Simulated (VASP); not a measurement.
# Be (I4_1/amd) in VASP: a series of runs

Runs on Be. Level: PBEsol. Tasks: single point, relaxation of cell and atoms.

All numbers are computed with VASP 6.6.1; they aren't measurements. Logs are shortened: lines on timing, memory, paths and dates and some standing lists are left out, and cuts for length are marked.

**1. The cell of the first run**

It takes space group I4_1/amd (No. 141, tetragonal). The conventional cell has a = 3.909 Å, b = 3.909 Å, c = 2.133 Å, α = 90.00°, β = 90.00°, γ = 90.00°. Within 2.7 Å of Be (site symmetry -4m2) lie 10 Be at 2.03 to 2.53 Å.

**2. Single point, PBEsol**

INCAR reads:

```
SYSTEM = Be
PREC = Accurate
ENCUT = 600
EDIFF = 1E-6
ISMEAR = 0
SIGMA = 0.1
LREAL = .FALSE.
LASPH = .TRUE.
NELM = 120
ALGO = Normal
ISIF = 2
LWAVE = .FALSE.
LCHARG = .FALSE.
GGA = PS
NBANDS = 9
GGA_COMPAT = .FALSE.
```

KPOINTS reads:

```
Automatic mesh
0
G
  10 10 10
  0 0 0
```

POSCAR reads:

```
Be
1.0
   -1.9547199018      1.9547199018      1.0663357895
    1.9547199018     -1.9547199018      1.0663357895
    1.9547199018      1.9547199018     -1.0663357895
Be
2
Direct
    0.0000000000      0.0000000000      0.0000000000
    0.7500000000      0.2500000000      0.5000000000
```

Potentials or basis: VASP PAW PBE potentials, release 64 (Be).

On the command line:

```
cat potpaw_PBE.64/Be/POTCAR > POTCAR
mpirun -np 1 vasp_std > vasp.out
```

OUTCAR:

```text
SYSTEM = Be
   PREC = Accurate
   ENCUT = 600
   EDIFF = 1E-6
   ISMEAR = 0
   LREAL = .FALSE.
   LASPH = .TRUE.
   NELM = 120
   ISIF = 2
   GGA = PS

 ion  position               nearest neighbor table
   1  0.000  0.000  0.000-   2 2.03   2 2.03   2 2.03   2 2.03
   2  0.750  0.250  0.500-   1 2.03   1 2.03   1 2.03   1 2.03

  LATTYP: Found a body centered tetragonal cell.
 ALAT       =     3.9094398036
 C/A-ratio  =     0.5455184595

  Lattice vectors:

 A1 = (  -1.9547199018,   1.9547199018,   1.0663357895)
 A2 = (   1.9547199018,  -1.9547199018,   1.0663357895)
 A3 = (   1.9547199018,   1.9547199018,  -1.0663357895)

Analysis of symmetry for initial positions (statically):
=====================================================================
 Subroutine PRICEL returns:
 Original cell was already a primitive cell.

 Routine SETGRP: Setting up the symmetry group for a
 body centered tetragonal supercell.

 Subroutine GETGRP returns: Found 16 space group operations
 (whereof  8 operations were pure point group operations)
 out of a pool of 16 trial point group operations.

The static configuration has the point symmetry D_2d.
 The point group associated with its full space group is D_4h.

Analysis of symmetry for dynamics (positions and initial velocities):
=====================================================================
 Subroutine PRICEL returns:
 Original cell was already a primitive cell.

 Routine SETGRP: Setting up the symmetry group for a
 body centered tetragonal supercell.

 Subroutine GETGRP returns: Found 16 space group operations
 (whereof  8 operations were pure point group operations)
 out of a pool of 16 trial point group operations.

The dynamic configuration has the point symmetry D_2d.
 The point group associated with its full space group is D_4h.

 Subroutine INISYM returns: Found 16 space group operations
 (whereof  8 operations are pure point group operations),
 and found     1 'primitive' translations

----------------------------------------------------------------------------------------

                                     Primitive cell

  volume of cell :      16.2976

  direct lattice vectors                    reciprocal lattice vectors
    -1.954719902  1.954719902  1.066335790     0.000000000  0.255791124  0.468895450
     1.954719902 -1.954719902  1.066335790     0.255791124  0.000000000  0.468895450
     1.954719902  1.954719902 -1.066335790     0.255791124  0.255791124  0.000000000

  length of vectors
     2.962926223  2.962926223  2.962926223     0.534127365  0.534127365  0.361743276

  position of ions in fractional coordinates (direct lattice)
     0.000000000  0.000000000  0.000000000
     0.750000000  0.250000000  0.500000000

  ion indices of the primitive-cell ions
   primitive index   ion index
                 1           1
                 2           2

----------------------------------------------------------------------------------------

 KPOINTS: Automatic mesh

Automatic generation of k-mesh.
 Grid dimensions read from file:
 generate k-points for:   10   10   10

 Generating k-lattice:

  Cartesian coordinates                     Fractional coordinates (reciprocal lattice)
     0.000000000  0.025579112  0.046889545     0.100000000 -0.000000000  0.000000000
     0.025579112  0.000000000  0.046889545    -0.000000000  0.100000000  0.000000000
     0.025579112  0.025579112  0.000000000     0.000000000  0.000000000  0.100000000

  Length of vectors
     0.053412737  0.053412737  0.036174328

  Shift w.r.t. Gamma in fractional coordinates (k-lattice)
     0.000000000  0.000000000  0.000000000

 Subroutine IBZKPT returns following result:
 ===========================================

 Found    102 irreducible k-points:

 Following reciprocal coordinates:
            Coordinates               Weight
  0.000000  0.000000  0.000000      1.000000
  0.100000  0.000000 -0.000000      8.000000
  0.200000  0.000000 -0.000000      8.000000
  0.300000 -0.000000  0.000000      8.000000
  0.400000 -0.000000  0.000000      8.000000
  0.500000  0.000000  0.000000      4.000000
[... 16 lines left out ...]
  0.300000  0.300000  0.000000      8.000000
  0.400000  0.300000  0.000000     16.000000
 [... further k-points ...]
   k-points           NKPTS =    102   k-points in BZ     NKDIM =    102   number of bands    NBANDS=      9
   number of dos      NEDOS =    301   number of ions     NIONS =      2
   total plane-waves  NPLWV =  13824
   dimension x,y,z NGX =    24 NGY =   24 NGZ =   24
   dimension x,y,z NGXF=    48 NGYF=   48 NGZF=   48
   ions per type =               2
   NGX,Y,Z   is equivalent  to a cutoff of  13.47, 13.47, 13.47 a.u.
   NGXF,Y,Z  is equivalent  to a cutoff of  26.93, 26.93, 26.93 a.u.
 SYSTEM =  Be
   PREC   = accura    normal or accurate (medium, high low for compatibility)
   ISTART =      0    job   : 0-new  1-cont  2-samecut
   ICHARG =      2    charge: 1-file 2-atom 10-const
   ISPIN  =      1    spin polarized calculation?
   LNONCOLLINEAR =      F non collinear calculations
   LSORBIT =      F    spin-orbit coupling
   LASPH  =      T    aspherical Exc in radial PAW
   ENCUT  =  600.0 eV  44.10 Ry    6.64 a.u.   5.92  5.92  5.92*2*pi/ulx,y,z
   NELM   =    120;   NELMIN=  2; NELMDL= -5     # of ELM steps
   EDIFF  = 0.1E-05   stopping-criterion for ELM
   LREAL  =      F    real-space projection
   EDIFFG = 0.1E-04   stopping-criterion for IOM
   NSW    =      0    number of steps for IOM
   IBRION =     -1    ionic relax: 0-MD 1-quasi-New 2-CG
   NFREE  =      0    steps in history (QN), initial steepest desc. (CG)
   ISIF   =      2    stress and relaxation
   ISYM   =      2    0-nonsym 1-usesym 2-fastsym
   POTIM  = 0.5000    time-step for ionic-motion
   TEBEG  =    0.0;   TEEND  =   0.0 temperature during run
   PSTRESS=    0.0 pullay stress
   NELECT =       4.0000    total number of electrons
   NUPDOWN=      -1.0000    fix difference up-down
   EMIN   =  10.00;   EMAX   =-10.00  energy-range for DOS
   EFERMI =   0.00;   METHOD = LEGACY
   ISMEAR =     0;   SIGMA  =   0.10  broadening in eV -4-tet -1-fermi 0-gaus
   EFERMI_NEDOS =   21; number of points for ismear=-14 and -15
   IALGO  =     38    algorithm
   IMIX   =      4    mixing-type and parameters
     AMIX     =   0.40;   BMIX     =  1.00
     AMIX_MAG =   1.60;   BMIX_MAG =  1.00
  volume/ion in A,a.u.               =       8.15        54.99
  Fermi-wavevector in a.u.,A,eV,Ry     =   1.024992  1.936954 14.294398  1.050609
  Thomas-Fermi vector in A             =   2.158809
   LORBIT       =      0    0 simple, 1 ext, 2 COOP (PROOUT), +10 PAW based schemes
   GGA     = PS    functional components
   LHFCALC =     F    Hartree Fock is set to
   AEXX    =    0.0000 exact exchange contribution
   IVDW    =     0    specifies the selected vdW correction
   LEPSILON=     F    determine dielectric tensor
   LRPA    =     F    only Hartree local field effects (RPA)
 non-spin polarized calculation
 Gauss-broadening in eV      SIGMA  =   0.10
  energy-cutoff  :      600.00
  volume of cell :       16.30
 maximum number of plane-waves:       557
   NGX = 11   NGY = 11   NGZ = 11

 number of electron       4.0000000 magnetization

 Free energy of the ion-electron system (eV)
  ---------------------------------------------------
  ext. energy  EPLUGINS =         0.00000000
  ---------------------------------------------------
  free energy    TOTEN  =        -6.39375643 eV

  energy without entropy =       -6.39114824  energy(sigma->0) =       -6.39245233

 E-fermi :   6.9506     XC(G=0): -10.5083

 val. band max:        6.9094897736   @ k =  -0.3000  -0.3000   0.1000
 cond. band min:       6.9570006696   @ k =  -0.2000   0.3000   0.2000
 fundamental gap:      0.0475108960
 Fermi energy:         6.9505991408

 k-point     1 :       0.0000    0.0000    0.0000
  band No.  band energies     occupation
      1      -4.3880      2.00000
      2       8.1643      0.00000
      3       8.1643      0.00000
      4      14.4693      0.00000
      5      17.3025      0.00000
      6      23.7377      0.00000
      7      23.7377      0.00000
      8      24.5649      0.00000
      9      24.6990      0.00000

 k-point     2 :       0.1000    0.0000   -0.0000
  band No.  band energies     occupation
      1      -4.0731      2.00000
      2       7.9982      0.00000
      3       8.3522      0.00000
      4      15.4377      0.00000
      5      16.6485      0.00000
      6      22.4083      0.00000
      7      22.8351      0.00000
      8      23.5581      0.00000
      9      25.0070      0.00000

 k-point     3 :       0.2000    0.0000   -0.0000
  band No.  band energies     occupation
      1      -3.1283      2.00000
      2       7.8654      0.00000
      3       8.7988      0.00000
      4      14.8824      0.00000
      5      17.8553      0.00000
      6      18.9363      0.00000
      7      20.9216      0.00000
      8      21.9520      0.00000
      9      25.3569      0.00000

 k-point     4 :       0.3000   -0.0000    0.0000
  band No.  band energies     occupation
      1      -1.5618      2.00000
      2       8.1716      0.00000
      3       9.1227      0.00000
      4      11.9145      0.00000
      5      16.2035      0.00000
      6      17.9813      0.00000
      7      20.1009      0.00000
      8      22.2360      0.00000
      9      25.3395      0.00000
[... 205 lines left out ...]
 k-point    22 :      -0.2000    0.2000    0.0000
  band No.  band energies     occupation
      1      -3.8070      2.00000
      2       4.9320      2.00000
      3       8.9124      0.00000
      4      16.6047      0.00000
      5      19.6067      0.00000
      6      20.1155      0.00000
      7      22.5300      0.00000
      8      24.1433      0.00000
      9      24.4559      0.00000

 k-point    23 :       0.3000    0.3000    0.0000
  band No.  band energies     occupation
      1       3.0386      2.00000
      2       3.8788      2.00000
      3       7.5665      0.00000
      4      10.3541      0.00000
      5      13.7871      0.00000
      6      17.9669      0.00000
      7      21.8096      0.00000
      8      22.3665      0.00000
      9      28.7880      0.00000

 k-point    24 :       0.4000    0.3000    0.0000
  band No.  band energies     occupation
      1       1.0901      2.00000
      2       2.5854      2.00000
      3      10.4069      0.00000
      4      11.1688      0.00000
      5      13.4360      0.00000
      6      18.8129      0.00000
      7      21.7595      0.00000
      8      24.3141      0.00000
      9      27.8358      0.00000

 [... further k-points ...]

------------------------ aborting loop because EDIFF is reached ----------------------------------------

  FORCE on cell =-STRESS in cart. coord.  units (eV):
  Direction    XX          YY          ZZ          XY          YZ          ZX
  --------------------------------------------------------------------------------------
  -------------------------------------------------------------------------------------
  Total        1.9653551      1.9653551     -0.1353118      0.0000000      0.0000000      0.0000000
  in kB      193.2095413    193.2095413    -13.3021939      0.0000000      0.0000000      0.0000000
  external PRESSURE =     124.3722963 kB  Pullay stress =       0.0000000 kB

 VOLUME and BASIS-vectors are now :
 -----------------------------------------------------------------------------
  energy-cutoff  :      600.00
  volume of cell :       16.30
      direct lattice vectors                 reciprocal lattice vectors
    -1.954719902  1.954719902  1.066335790     0.000000000  0.255791124  0.468895450
     1.954719902 -1.954719902  1.066335790     0.255791124  0.000000000  0.468895450
     1.954719902  1.954719902 -1.066335790     0.255791124  0.255791124  0.000000000

 POSITION                                       TOTAL-FORCE (eV/Angst)
 -----------------------------------------------------------------------------------
      0.00000      0.00000      0.00000        -0.000000     -0.000000      0.000000
     -0.00000      1.95472      0.53317         0.000000      0.000000     -0.000000
 -----------------------------------------------------------------------------------
    total drift:                                0.000000      0.000000      0.000000

  FREE ENERGIE OF THE ION-ELECTRON SYSTEM (eV)
  ---------------------------------------------------
  free  energy   TOTEN  =        -6.3937564330 eV

  energy  without entropy=       -6.3911482356  energy(sigma->0) =       -6.39245233
```

It took 10 s on 1 thread of Intel Xeon 8481C, shared host; peak memory 0.13 GiB.

What came out:

- Free energy: -6.3938 eV
- Pressure: 12.4 GPa
- Band gap on the k mesh: zero (bands 2 and 3 overlap by 4.89 eV)

Caveat: the stress differs along the axes, from -1 to 19 GPa; the PAW data sets were made with another functional, which shifts forces and pressure a little.

**3. Relaxation of cell and atoms, PBEsol**

INCAR reads:

```
SYSTEM = Be
  PREC = Accurate
  ENCUT = 600
  EDIFF = 1E-7
  ISMEAR = 0
  SIGMA = 0.1
  LREAL = .False.
  LASPH = .True.
  NELM = 120
  ALGO = Normal
  ISIF = 3
  LWAVE = .False.
  LCHARG = .False.
  GGA = PS
  IBRION = 2
  NSW = 90
  EDIFFG = -0.04
  GGA_COMPAT = .False.
  NELMIN = 4
```

KPOINTS reads:

```
Automatic mesh
0
Gamma
  8 8 8
  0 0 0
```

POSCAR is that of step 2.

Potentials or basis: VASP PAW PBE potentials, release 64 (Be).

On the command line:

```
cat potpaw_PBE.64/Be/POTCAR > POTCAR
mpirun -np 1 vasp_std > vasp.out
```

Wall time 13 s (1 thread of Intel Xeon (Emerald Rapids), shared host); peak memory 0.14 GiB.

It converged, with:

- Free energy: -6.5404 eV
- Relaxed volume: 9.34 Å³/atom
- Relaxed cell: a = 3.154 Å, b = 3.154 Å, c = 3.154 Å, α = 96.46°, β = 96.46°, γ = 140.80°
- Space group after relaxing (to 0.1 Å): I4_1/amd (No. 141)
- Energy gained by relaxing: 66.5 meV/atom
- Ionic steps: 6
- Pressure after relaxing: -0.4 GPa
- Band gap on the k mesh: zero (bands 2 and 3 overlap by 4.93 eV)

Stress tensor (GPa, compression positive):
```
-0.56  0.00  0.00
 0.00 -0.56  0.00
 0.00  0.00 -0.15
```

The path:
```csv
step,energy change (eV),largest force (eV/Å),pressure (GPa),volume (Å³)
1,0.0000,0.0000,12.13,16.30
2,-0.1098,0.0000,3.29,17.79
3,-0.1140,0.0000,-4.74,19.75
4,-0.1303,0.0000,-1.32,18.81
5,-0.1328,0.0000,-0.14,18.64
6,-0.1331,0.0000,-0.42,18.68
```

Final structure:
```
Be
1.0
    -2.10083    2.10083    1.05800
     2.10083   -2.10083    1.05800
     2.10083    2.10083   -1.05800
Be
2
Cartesian
  0.0000 0.0000 0.0000
  0.0000 2.1008 0.5290
```

Levels at points of the mesh, in eV from the Fermi level:
| k point | band 1 | band 2 | band 3 | band 4 | band 5 | band 6 |
| --- | --- | --- | --- | --- | --- | --- |
| (0.00, 0.00, 0.00) | -10.22 | 0.85 | 0.85 | 6.86 | 8.12 | 14.39 |
| (0.50, 0.00, 0.00) | -3.50 | -0.69 | 3.04 | 3.34 | 7.01 | 7.20 |
| (0.50, 0.50, 0.00) | -6.94 | -6.94 | 4.89 | 4.89 | 10.05 | 10.05 |
| (0.50, 0.50, 0.50) | -4.98 | -4.98 | -1.60 | -1.60 | 16.19 | 16.19 |

Caveat: the k points lie up to 0.42 Å⁻¹ apart in the final cell, too coarse for converged energies and pressures of a metal; the PAW data sets were made with another functional, which shifts forces and pressure a little.

The gap in the log of VASP goes by the Fermi energy; the results here count the filled bands.